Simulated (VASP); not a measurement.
Here is a VASP 6.6.1 calculation.

POSCAR

```
Al16Si
1.0
   -4.0389296000      4.0389296000      4.0389296000
    4.0389296000     -4.0389296000      4.0389296000
    4.0389296000      4.0389296000     -4.0389296000
Al Si
16 1
Direct
    0.0073050800     -0.0044530300      0.0152486100
   -0.0020973500      0.2027372000      0.7177242700
    0.0079108000      0.4982174900      0.5171399000
   -0.0023876700      0.7865677400      0.3019756900
    0.2302348300     -0.0217731000      0.7583109200
    0.2621100500      0.2768570100      0.4915208300
    0.1816292400      0.4742092000      0.2119138200
    0.3115597100      0.7796804500      0.0368009600
    0.4951768700      0.0536474600      0.5326611000
    0.4848824000      0.2580735700      0.2344382200
    0.4949506500      0.4689481300     -0.0514874600
    0.4855691900      0.7566748400      0.7322445800
    0.7787783700      0.0358530000      0.2490495700
    0.7135889100      0.2189323600      0.0008896900
    0.8746303400      0.5001608500      0.8818449500
    0.6185713000      0.7561339300      0.3698723100
    0.7459608300      0.6263564700      0.6244492900
```

INCAR.step1

```
PREC = Accurate ; ENCUT = 440
ISMEAR = 1 ; SIGMA = 0.1
LREAL = F ; LASPH = T
NELM = 120 ; NBANDS = 40
GGA = PE ; ALGO = Normal
EDIFF = 1E-5 ; LWAVE = T
LCHARG = F ; GGA_COMPAT = F
```

INCAR.step2

```
PREC = Accurate ; ENCUT = 440
EDIFF = 1E-6 ; ISMEAR = 1
SIGMA = 0.1 ; LREAL = F
LASPH = T ; NELM = 120
ALGO = Normal ; ISIF = 2
LWAVE = F ; LCHARG = F
METAGGA = R2SCAN ; LMIXTAU = T
NBANDS = 40 ; ISTART = 1
GGA_COMPAT = F
```

Contents of KPOINTS:

```
Automatic mesh
0
Gamma
  3 3 3
```

Potentials or basis: VASP PAW PBE potentials, release 64 (Al, Si).

Run with:

```bash
$ cat potpaw_PBE.64/Al/POTCAR potpaw_PBE.64/Si/POTCAR > POTCAR
$ cp INCAR.step1 INCAR
$ mpirun -np 1 vasp_std > vasp.out
$ cp INCAR.step2 INCAR
$ mpirun -np 1 vasp_std > vasp.out
```

(1) Estimate the pressure.

(2) Estimate the band gap on the k mesh.

Answers

(1) 8.5 GPa.

(2) zero (bands 26 and 27 overlap by 1.35 eV).

Caveat: the k points lie up to 0.37 Å⁻¹ apart, too coarse for converged energies and pressures of a metal; the PAW data sets were made with another functional, which shifts forces and pressure a little.

Time and hardware: the r2SCAN single point behind this (17 atoms in its input) took 14 min of wall time on one MPI rank of Intel Xeon 8259CL. The host was shared with other jobs.
